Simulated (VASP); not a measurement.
# SiO2 (P6_222) in VASP: notebook

SiO2 is run at these levels: PBE; tasks: relaxation of cell and atoms, single point.

Program: VASP 6.6.1. These are calculated values, not measurements. Logs are shortened: lines on timing, memory, paths and dates and some standing lists are left out, and cuts for length are marked.

**1. The cell of the first run**

It takes space group P6_222 (No. 180, hexagonal). The conventional cell has a = 5.061 Å, b = 5.061 Å, c = 5.541 Å, α = 90.00°, β = 90.00°, γ = 120.00°. Si (site symmetry 222) has 4 O at 1.61 Å within 2.1 Å. O (site symmetry 2) has 2 Si at 1.61 Å within 2.1 Å.

**2. Relaxation of cell and atoms, PBE**

Input file INCAR:

```
PREC = Accurate ; ENCUT = 600
EDIFF = 1E-6 ; ISMEAR = 0
SIGMA = 0.02 ; LREAL = False
LASPH = True ; NELM = 80
ALGO = Normal ; ISIF = 3
LWAVE = False ; LCHARG = False
GGA = PE ; IBRION = 2
NSW = 100 ; EDIFFG = -0.005
```

Input file KPOINTS:

```
Automatic mesh
0
Gamma
  6 6 4
```

Input file POSCAR:

```
SiO2
1.0
    5.0610887587      0.0000000000      0.0000000000
   -2.5305443793      4.3830314358      0.0000000000
    0.0000000000      0.0000000000      5.5405014100
Si O
3 6
Direct
    0.0000000000      0.5000000000      0.6666666700
    0.5000000000      0.5000000000      0.3333333300
    0.5000000000      0.0000000000      0.0000000000
    0.7913717200      0.5827434300      0.5000000000
    0.2086282800      0.7913717200      0.8333333300
    0.5827434300      0.7913717200      0.1666666700
    0.2086282800      0.4172565700      0.5000000000
    0.7913717200      0.2086282800      0.8333333300
    0.4172565700      0.2086282800      0.1666666700
```

Potentials or basis: VASP PAW PBE potentials, release 64 (Si, O).

Started as:

```sh
$ cat potpaw_PBE.64/Si/POTCAR potpaw_PBE.64/O/POTCAR > POTCAR
$ mpirun -np 1 vasp_std > vasp.out
```

OUTCAR:

```text
PREC = Accurate
   ENCUT = 600
   EDIFF = 1E-6
   ISMEAR = 0
   LREAL = False
   LASPH = True
   NELM = 80
   ISIF = 3
   GGA = PE
   IBRION = 2
   NSW = 100
   EDIFFG = -0.005

 ion  position               nearest neighbor table
   1  0.000  0.500  0.667-   5 1.61   8 1.61   7 1.61   4 1.61   3 3.13   3 3.13   2 3.13   2 3.13

   2  0.500  0.500  0.333-   6 1.61   9 1.61   7 1.61   4 1.61   3 3.13   3 3.13   1 3.13   1 3.13

   3  0.500  0.000  0.000-   6 1.61   9 1.61   8 1.61   5 1.61   2 3.13   2 3.13   1 3.13   1 3.13

   4  0.791  0.583  0.500-   1 1.61   2 1.61
   5  0.209  0.791  0.833-   1 1.61   3 1.61
   6  0.583  0.791  0.167-   3 1.61   2 1.61
   7  0.209  0.417  0.500-   1 1.61   2 1.61
   8  0.791  0.209  0.833-   1 1.61   3 1.61
   9  0.417  0.209  0.167-   3 1.61   2 1.61

  LATTYP: Found a hexagonal cell.
 ALAT       =     5.0610887587
 C/A-ratio  =     1.0947252013

  Lattice vectors:

 A1 = (   5.0610887587,   0.0000000000,   0.0000000000)
 A2 = (  -2.5305443793,   4.3830314358,   0.0000000000)
 A3 = (   0.0000000000,   0.0000000000,   5.5405014100)

Analysis of symmetry for initial positions (statically):
=====================================================================
 Subroutine PRICEL returns:
 Original cell was already a primitive cell.

 Routine SETGRP: Setting up the symmetry group for a
 hexagonal supercell.

 Subroutine GETGRP returns: Found 12 space group operations
 (whereof  4 operations were pure point group operations)
 out of a pool of 24 trial point group operations.

The static configuration has the point symmetry D_2 .
 The point group associated with its full space group is D_6 .

Analysis of symmetry for dynamics (positions and initial velocities):
=====================================================================
 Subroutine PRICEL returns:
 Original cell was already a primitive cell.

 Routine SETGRP: Setting up the symmetry group for a
 hexagonal supercell.

 Subroutine GETGRP returns: Found 12 space group operations
 (whereof  4 operations were pure point group operations)
 out of a pool of 24 trial point group operations.

The dynamic configuration has the point symmetry D_2 .
 The point group associated with its full space group is D_6 .

 Subroutine INISYM returns: Found 12 space group operations
 (whereof  4 operations are pure point group operations),
[... 91 lines left out ...]
   dimension x,y,z NGX =    40 NGY =   40 NGZ =   48
   dimension x,y,z NGXF=    80 NGYF=   80 NGZF=   96
   ions per type =               3   6
   NGX,Y,Z   is equivalent  to a cutoff of  13.14, 13.14, 14.40 a.u.
   NGXF,Y,Z  is equivalent  to a cutoff of  26.28, 26.28, 28.81 a.u.
 SYSTEM =  unknown system
   PREC   = accura    normal or accurate (medium, high low for compatibility)
   ISTART =      0    job   : 0-new  1-cont  2-samecut
   ICHARG =      2    charge: 1-file 2-atom 10-const
   ISPIN  =      1    spin polarized calculation?
   LNONCOLLINEAR =      F non collinear calculations
   LSORBIT =      F    spin-orbit coupling
   LASPH  =      T    aspherical Exc in radial PAW
   ENCUT  =  600.0 eV  44.10 Ry    6.64 a.u.  10.11 10.11 11.07*2*pi/ulx,y,z
   NELM   =     80;   NELMIN=  2; NELMDL= -5     # of ELM steps
   EDIFF  = 0.1E-05   stopping-criterion for ELM
   LREAL  =      F    real-space projection
   EDIFFG = -.5E-02   stopping-criterion for IOM
   NSW    =    100    number of steps for IOM
   IBRION =      2    ionic relax: 0-MD 1-quasi-New 2-CG
   NFREE  =      1    steps in history (QN), initial steepest desc. (CG)
   ISIF   =      3    stress and relaxation
   ISYM   =      2    0-nonsym 1-usesym 2-fastsym
   POTIM  = 0.5000    time-step for ionic-motion
   TEBEG  =    0.0;   TEEND  =   0.0 temperature during run
   PSTRESS=    0.0 pullay stress
   NELECT =      48.0000    total number of electrons
   NUPDOWN=      -1.0000    fix difference up-down
   EMIN   =  10.00;   EMAX   =-10.00  energy-range for DOS
   EFERMI =   0.00;   METHOD = LEGACY
   ISMEAR =     0;   SIGMA  =   0.02  broadening in eV -4-tet -1-fermi 0-gaus
   EFERMI_NEDOS =   21; number of points for ismear=-14 and -15
   IALGO  =     38    algorithm
   IMIX   =      4    mixing-type and parameters
     AMIX     =   0.40;   BMIX     =  1.00
     AMIX_MAG =   1.60;   BMIX_MAG =  1.00
  volume/ion in A,a.u.               =      13.66        92.16
  Fermi-wavevector in a.u.,A,eV,Ry     =   1.196647  2.261335 19.483052  1.431964
  Thomas-Fermi vector in A             =   2.332582
   LORBIT       =      0    0 simple, 1 ext, 2 COOP (PROOUT), +10 PAW based schemes
   GGA     = PE    functional components
   LHFCALC =     F    Hartree Fock is set to
   AEXX    =    0.0000 exact exchange contribution
   IVDW    =     0    specifies the selected vdW correction
   LEPSILON=     F    determine dielectric tensor
   LRPA    =     F    only Hartree local field effects (RPA)
 conjugate gradient relaxation of ions
 non-spin polarized calculation
 Gauss-broadening in eV      SIGMA  =   0.02
  energy-cutoff  :      600.00
  volume of cell :      122.90
 maximum number of plane-waves:      4138
   NGX = 21   NGY = 21   NGZ = 23

--------------------------------------- Ionic step        1  -------------------------------------------

 number of electron      47.9999982 magnetization

 Free energy of the ion-electron system (eV)
  ---------------------------------------------------
  ext. energy  EPLUGINS =         0.00000000
  ---------------------------------------------------
  free energy    TOTEN  =       -71.09286614 eV

  energy without entropy =      -71.09286614  energy(sigma->0) =      -71.09286614

------------------------ aborting loop because EDIFF is reached ----------------------------------------

  FORCE on cell =-STRESS in cart. coord.  units (eV):
  Direction    XX          YY          ZZ          XY          YZ          ZX
  --------------------------------------------------------------------------------------
  -------------------------------------------------------------------------------------
  Total        3.7114778      3.7114778      3.6969350      0.0000000     -0.0000000     -0.0000000
  in kB       48.3826712     48.3826712     48.1930914      0.0000000     -0.0000000     -0.0000000
  external PRESSURE =      48.3194779 kB  Pullay stress =       0.0000000 kB
[... 202 lines left out ...]
--------------------------------------- Ionic step        6  -------------------------------------------

 number of electron      48.0000000 magnetization

 Free energy of the ion-electron system (eV)
  ---------------------------------------------------
  ext. energy  EPLUGINS =         0.00000000
  ---------------------------------------------------
  free energy    TOTEN  =       -71.14174724 eV

  energy without entropy =      -71.14174724  energy(sigma->0) =      -71.14174724

 E-fermi :   0.4546     XC(G=0):  -8.6153

 val. band max:        0.3459389368   @ k =   0.5000   0.0000   0.0000
 cond. band min:       5.9041877808   @ k =   0.0000   0.0000   0.0000
 fundamental gap:      5.5582488441
 Fermi energy:         0.4545737545

 k-point     1 :       0.0000    0.0000    0.0000
  band No.  band energies     occupation
      1     -18.9461      2.00000
      2     -17.5335      2.00000
      3     -17.5335      2.00000
      4     -16.9523      2.00000
      5     -16.9140      2.00000
      6     -16.9140      2.00000
[... 697 lines left out ...]
  FREE ENERGIE OF THE ION-ELECTRON SYSTEM (eV)
  ---------------------------------------------------
  free  energy   TOTEN  =       -71.1417472388 eV

  energy  without entropy=      -71.1417472388  energy(sigma->0) =      -71.14174724

 reached required accuracy - stopping structural energy minimisation
```

It took 4.9 min on 1 thread of Intel Xeon Platinum 8488C (Sapphire Rapids), shared host; peak memory 0.29 GiB.

What came out:

```
Free energy                           : -71.1417 eV
Relaxed volume                        : 14.00 Å³/atom
Relaxed cell                          : a = 5.103 Å, b = 5.103 Å, c = 5.587 Å, α = 90.00°, β = 90.00°, γ = 120.00°
Space group after relaxing (to 0.1 Å) : P6_222 (No. 180)
Energy gained by relaxing             : 5.4 meV/atom
Ionic steps                           : 6
Pressure after relaxing               : 0.1 GPa
Band gap on the k mesh                : 5.56 eV (least direct gap 5.74 eV)
```

Forces on the atoms (eV/Å):
```
Si   0.000  0.000  0.000
Si   0.000  0.000  0.000
Si   0.000  0.000  0.000
O    0.000  0.003  0.000
O   -0.003  0.001  0.000
O    0.003  0.001  0.000
O    0.000 -0.003  0.000
O    0.003 -0.001  0.000
O   -0.003 -0.001  0.000
```

The path:
| step | energy change (eV) | largest force (eV/Å) | pressure (GPa) | volume (Å³) |
| --- | --- | --- | --- | --- |
| 1 | 0.0000 | 0.2340 | 4.83 | 122.90 |
| 2 | 0.0396 | 0.3054 | -5.83 | 130.38 |
| 3 | -0.0489 | 0.0064 | -0.03 | 126.02 |
| 4 | -0.0489 | 0.0021 | 0.07 | 125.96 |
| 5 | -0.0489 | 0.0005 | 0.06 | 125.97 |
| 6 | -0.0489 | 0.0029 | 0.05 | 125.99 |

Final structure:
```yaml
crystal:
  lattice:
    - [5.10309, 0.00000, 0.00000]
    - [-2.55155, 4.41941, 0.00000]
    - [0.00000, 0.00000, 5.58651]
  atoms:
    - { symbol: Si, position: [0.00000, 0.50000, 0.66667] }
    - { symbol: Si, position: [0.50000, 0.50000, 0.33333] }
    - { symbol: Si, position: [0.50000, 0.00000, 0.00000] }
    - { symbol: O, position: [0.79185, 0.58369, 0.50000] }
    - { symbol: O, position: [0.20815, 0.79185, 0.83333] }
    - { symbol: O, position: [0.58369, 0.79185, 0.16667] }
    - { symbol: O, position: [0.20815, 0.41631, 0.50000] }
    - { symbol: O, position: [0.79185, 0.20815, 0.83333] }
    - { symbol: O, position: [0.41631, 0.20815, 0.16667] }
```

Levels at points of the mesh, in eV from the valence-band top:
```tsv
k point	band 20	band 21	band 22	band 23	band 24	band 25	band 26	band 27	band 28	band 29
(0.00, 0.00, 0.00)	-0.96	-0.96	-0.44	-0.44	-0.18	5.56	8.85	8.85	9.10	9.10
(0.50, 0.00, 0.00)	-1.14	-1.11	-0.96	-0.34	0.00	7.60	8.42	9.52	9.56	9.56
(0.00, 0.00, 0.50)	-1.77	-1.11	-0.28	0.00	0.00	7.38	7.38	8.41	9.65	9.65
(0.50, 0.00, 0.50)	-1.28	-0.89	-0.70	-0.68	-0.33	8.27	8.86	9.21	9.37	9.73
```

**3. Single point, PBE**

Input file INCAR:

```
PREC     = Accurate       # precision mode
ENCUT    = 520            # plane-wave cutoff, eV
EDIFF    = 1E-6           # SCF threshold, eV
ISMEAR   = 0              # smearing method
SIGMA    = 0.01           # smearing width, eV
LREAL    = Auto         
LASPH    = True           # aspherical terms in the spheres
NELM     = 100            # most SCF steps
ALGO     = Normal         # electronic algorithm
ISIF     = 2              # what is computed and relaxed
LWAVE    = False          # write WAVECAR
LCHARG   = False          # write CHGCAR
GGA      = PE             # functional
NBANDS   = 120            # bands
```

Input file KPOINTS:

```
Automatic mesh
0
Gamma
  2 2 2
  0.5 0.5 0.5
```

Input file POSCAR:

```
SiO2
1.0
    2.5526897520     -4.4213883464      5.5850507656
    2.5526897520     -4.4213883464     -5.5850507656
    7.6580692560      4.4213883464      0.0000000000
Si O
12 24
Direct
    0.8333333333      0.1666666667      0.5000000000
    0.3333333333      0.6666666667      0.5000000000
    0.0833333333      0.4166666667      0.0000000000
    0.5833333333      0.9166666667      0.0000000000
    0.5416666667      0.2083333333      0.2500000000
    0.0416666667      0.7083333333      0.2500000000
    0.7916666667      0.4583333333      0.7500000000
    0.2916666667      0.9583333333      0.7500000000
    0.6250000000      0.6250000000      0.2500000000
    0.1250000000      0.1250000000      0.2500000000
    0.8750000000      0.8750000000      0.7500000000
    0.3750000000      0.3750000000      0.7500000000
    0.6560148340      0.1560148340      0.3959901107
    0.1560148340      0.6560148340      0.3959901107
    0.9060148340      0.4060148340      0.8959901107
    0.4060148340      0.9060148340      0.8959901107
    0.5726815006      0.7393481673      0.1040098893
    0.0726815006      0.2393481673      0.1040098893
    0.8226815006      0.9893481673      0.6040098893
    0.3226815006      0.4893481673      0.6040098893
    0.3333333333      0.1666666667      0.2919802214
    0.8333333333      0.6666666667      0.2919802214
    0.5833333333      0.4166666667      0.7919802214
    0.0833333333      0.9166666667      0.7919802214
    0.5939851660      0.0939851660      0.1040098893
    0.0939851660      0.5939851660      0.1040098893
    0.8439851660      0.3439851660      0.6040098893
    0.3439851660      0.8439851660      0.6040098893
    0.0106518327      0.1773184994      0.3959901107
    0.5106518327      0.6773184994      0.3959901107
    0.2606518327      0.4273184994      0.8959901107
    0.7606518327      0.9273184994      0.8959901107
    0.5833333333      0.4166666667      0.2080197786
    0.0833333333      0.9166666667      0.2080197786
    0.8333333333      0.6666666667      0.7080197786
    0.3333333333      0.1666666667      0.7080197786
```

Potentials or basis: VASP PAW PBE potentials, release 64 (Si, O).

Started as:

```sh
$ cat potpaw_PBE.64/Si/POTCAR potpaw_PBE.64/O/POTCAR > POTCAR
$ mpirun -np 1 vasp_std > vasp.out
```

OUTCAR:

```text
PREC = Accurate
   ENCUT = 520
   EDIFF = 1E-6
   ISMEAR = 0
   LREAL = Auto
   LASPH = True
   NELM = 100
   ISIF = 2
   GGA = PE

 ion  position               nearest neighbor table
   1  0.833  0.167  0.500-  13 1.62  27 1.62  19 1.62  29 1.62
   2  0.333  0.667  0.500-  14 1.62  28 1.62  20 1.62  30 1.62
   3  0.083  0.417  0.000-  15 1.62  26 1.62  18 1.62  31 1.62
   4  0.583  0.917  0.000-  16 1.62  25 1.62  17 1.62  32 1.62
   5  0.542  0.208  0.250-  13 1.62  25 1.62  21 1.62  33 1.62
   6  0.042  0.708  0.250-  14 1.62  26 1.62  22 1.62  34 1.62
   7  0.792  0.458  0.750-  15 1.62  27 1.62  23 1.62  35 1.62
   8  0.292  0.958  0.750-  16 1.62  28 1.62  24 1.62  36 1.62
   9  0.625  0.625  0.250-  22 1.62  33 1.62  30 1.62  17 1.62
  10  0.125  0.125  0.250-  21 1.62  34 1.62  29 1.62  18 1.62
  11  0.875  0.875  0.750-  24 1.62  35 1.62  32 1.62  19 1.62
  12  0.375  0.375  0.750-  23 1.62  36 1.62  31 1.62  20 1.62
  13  0.656  0.156  0.396-   1 1.62   5 1.62
  14  0.156  0.656  0.396-   2 1.62   6 1.62
  15  0.906  0.406  0.896-   3 1.62   7 1.62
  16  0.406  0.906  0.896-   4 1.62   8 1.62
  17  0.573  0.739  0.104-   4 1.62   9 1.62
[... 17 lines left out ...]
  35  0.833  0.667  0.708-  11 1.62   7 1.62
  36  0.333  0.167  0.708-  12 1.62   8 1.62
[... 321 lines left out ...]
      1     -18.7983      2.00000
      2     -18.5660      2.00000
      3     -18.4958      2.00000
      4     -18.4958      2.00000
      5     -18.0667      2.00000
      6     -18.0667      2.00000
[... 100 lines left out ...]
    107       9.4919      0.00000
    108       9.5673      0.00000
 [bands above 108 left out]

------------------------ aborting loop because EDIFF is reached ----------------------------------------

  FORCE on cell =-STRESS in cart. coord.  units (eV):
  Direction    XX          YY          ZZ          XY          YZ          ZX
  --------------------------------------------------------------------------------------
  -------------------------------------------------------------------------------------
  Total        0.2074280      0.2403010      0.3715430     -0.0284688      0.0000000      0.0000000
  in kB        0.6590285      0.7634707      1.1804453     -0.0904496      0.0000000      0.0000000
  external PRESSURE =       0.8676482 kB  Pullay stress =       0.0000000 kB

 VOLUME and BASIS-vectors are now :
 -----------------------------------------------------------------------------
  energy-cutoff  :      520.00
  volume of cell :      504.28
      direct lattice vectors                 reciprocal lattice vectors
     2.552689752 -4.421388346  5.585050766     0.048967956 -0.084814988  0.089524701
     2.552689752 -4.421388346 -5.585050766     0.048967956 -0.084814988 -0.089524701
     7.658069256  4.421388346  0.000000000     0.097935912  0.056543325  0.000000000

 POSITION                                       TOTAL-FORCE (eV/Angst)
 -----------------------------------------------------------------------------------
      6.38172     -2.21069      3.72337         0.000000      0.000000     -0.000000
      6.38172     -2.21069     -1.86168         0.000000      0.000000     -0.000000
      1.27634     -2.21069     -1.86168         0.000000      0.000000     -0.000000
      3.82903     -6.63208     -1.86168         0.000000      0.000000     -0.000000
      3.82903     -2.21069      1.86168         0.000000      0.000000     -0.000017
      3.82903     -2.21069     -3.72337         0.000000      0.000000     -0.000017
[... 28 lines left out ...]
      9.25110     -3.50165      0.93084         0.007845      0.004529     -0.000000
      6.69841      0.91974      0.93084         0.007845      0.004529     -0.000000
 -----------------------------------------------------------------------------------
    total drift:                               -0.000000     -0.000000     -0.000894

  FREE ENERGIE OF THE ION-ELECTRON SYSTEM (eV)
  ---------------------------------------------------
  free  energy   TOTEN  =      -284.5216629114 eV

  energy  without entropy=     -284.5216629114  energy(sigma->0) =     -284.52166291
```

OSZICAR:

```text
N       E                     dE             d eps       ncg     rms          rms(c)
DAV:   1     0.132023857882E+04    0.13202E+04   -0.99929E+04   480   0.147E+03
DAV:   2    -0.208043685807E+03   -0.15283E+04   -0.14907E+04   584   0.343E+02
DAV:   3    -0.321368810896E+03   -0.11333E+03   -0.11277E+03   576   0.101E+02
DAV:   4    -0.323285073982E+03   -0.19163E+01   -0.19111E+01   584   0.140E+01
DAV:   5    -0.323329008335E+03   -0.43934E-01   -0.43870E-01   576   0.198E+00    0.502E+01
DAV:   6    -0.284401303226E+03    0.38928E+02   -0.16964E+02   544   0.358E+01    0.231E+01
DAV:   7    -0.284479570055E+03   -0.78267E-01   -0.41658E+00   616   0.534E+00    0.866E+00
DAV:   8    -0.284470156207E+03    0.94138E-02   -0.19414E-01   560   0.175E+00    0.337E+00
DAV:   9    -0.284513941332E+03   -0.43785E-01   -0.10352E-01   544   0.126E+00    0.648E-01
DAV:  10    -0.284521875551E+03   -0.79342E-02   -0.16276E-02   552   0.362E-01    0.212E-01
DAV:  11    -0.284521608302E+03    0.26725E-03   -0.46301E-03   568   0.208E-01    0.313E-02
DAV:  12    -0.284521646391E+03   -0.38090E-04   -0.10827E-04   576   0.324E-02    0.327E-02
DAV:  13    -0.284521661382E+03   -0.14991E-04   -0.54780E-05   560   0.218E-02    0.522E-03
DAV:  14    -0.284521662935E+03   -0.15522E-05   -0.16073E-06   408   0.423E-03    0.179E-03
DAV:  15    -0.284521662911E+03    0.23290E-07   -0.32457E-07   360   0.195E-03
   1 F= -.28452166E+03 E0= -.28452166E+03  d E =-.853057E-15
```

Wall time 3.4 min (1 thread of Intel Xeon Platinum 8488C (Sapphire Rapids), shared host); peak memory 0.48 GiB.

What came out:

* Free energy: -284.5217 eV
* Pressure: 0.1 GPa
* Largest force: 0.011 eV/Å
* Band gap on the k mesh: 6.34 eV

Forces in eV/Å, atoms in the order of the input:
```
Si   0.000  0.000  0.000
Si   0.000  0.000  0.000
Si   0.000  0.000  0.000
Si   0.000  0.000  0.000
Si   0.000  0.000  0.000
Si   0.000  0.000  0.000
Si   0.000  0.000  0.000
Si   0.000  0.000  0.000
Si   0.000  0.000  0.000
Si   0.000  0.000  0.000
Si   0.000  0.000  0.000
Si   0.000  0.000  0.000
O    0.000 -0.011  0.001
O    0.000 -0.011  0.001
O    0.000 -0.011  0.001
O    0.000 -0.011  0.001
O    0.009 -0.005 -0.001
O    0.009 -0.005 -0.001
O    0.009 -0.005 -0.001
O    0.009 -0.005 -0.001
O   -0.008 -0.005  0.000
O   -0.008 -0.005  0.000
O   -0.008 -0.005  0.000
O   -0.008 -0.005  0.000
O    0.000  0.011  0.001
O    0.000  0.011  0.001
O    0.000  0.011  0.001
O    0.000  0.011  0.001
O   -0.009  0.005 -0.001
O   -0.009  0.005 -0.001
O   -0.009  0.005 -0.001
O   -0.009  0.005 -0.001
O    0.008  0.005  0.000
O    0.008  0.005  0.000
O    0.008  0.005  0.000
O    0.008  0.005  0.000
```

Caveat: a shifted mesh leaves out Γ, where band edges can lie.
